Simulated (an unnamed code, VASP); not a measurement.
**TlSi in VASP and in the unnamed code**

INCAR

```
PREC = Accurate ; ENCUT = 500
EDIFF = 1E-6 ; ISMEAR = -1
SIGMA = 0.1 ; LREAL = F
LASPH = T ; NELM = 120
ALGO = Normal ; ISIF = 2
LWAVE = F ; LCHARG = T
GGA = PS ; LELF = T
LVHAR = T ; NBANDS = 16
GGA_COMPAT = F
```

File KPOINTS:

```
regular mesh
0
Gamma
  5 5 5
```

File POSCAR:

```
TlSi
1.0
    3.5301740000      0.0000000000      0.0000000000
    0.0000000000      3.5301740000      0.0000000000
    0.0000000000      0.0000000000      3.5301740000
Tl Si
1 1
Direct
    0.0000000000      0.0000000000      0.0000000000
    0.5000000000      0.5000000000      0.5000000000
```

Input for the unnamed code:

```yaml
crystal:
  lattice:
    - [3.530174, 0.0, 0.0]
    - [0.0, 3.530174, 0.0]
    - [0.0, 0.0, 3.530174]
  atoms:
    - { symbol: Tl, position: [0.0, 0.0, 0.0] }
    - { symbol: Si, position: [0.5, 0.5, 0.5] }
  symmetry: { tolerance: 0.0003 }
kpoints:
  mp_grid: { grid: [5, 5, 5], shift: [0, 0, 0] }
magnetization:
  spin_polarized: false
scf:
  occupations: { method: fermi_dirac }
  algorithm: density_mixing
  eigensolver: { kind: davidson }
hamiltonian:
  pseudopotentials: { kind: paw }
  xc: pbesol
basis:
  ecutwfc: 420
  precision: f64
output:
  forces: true
  stress: true
  eigenvalues: true
```

Alike in both runs: task single point; functional PBEsol; k mesh 5 × 5 × 5; no spin polarisation.

```csv
,VASP,unnamed code
version,VASP 6.6.1,unnamed code
potentials or method,"VASP PAW PBE potentials, release 64 (Tl_d, Si), cutoff 500 eV",PAW plane waves
occupations,"fermi-dirac, width 0.1 eV",fermi-dirac
valence electrons in the cell,17,17
```

VASP gave:

```
gap on the k mesh at the Fermi level (eV) : none
pressure (GPa)                            : -0.5
```

Question: What did the unnamed code give for the same quantities?

Answer: gap on the k mesh at the Fermi level (eV): none; pressure (GPa): -0.6.

VASP's potentials were made for PBE, not for PBEsol. A gap of «none» marks a metal or a gap that the smearing closes.

Spin-orbit coupling is off throughout.
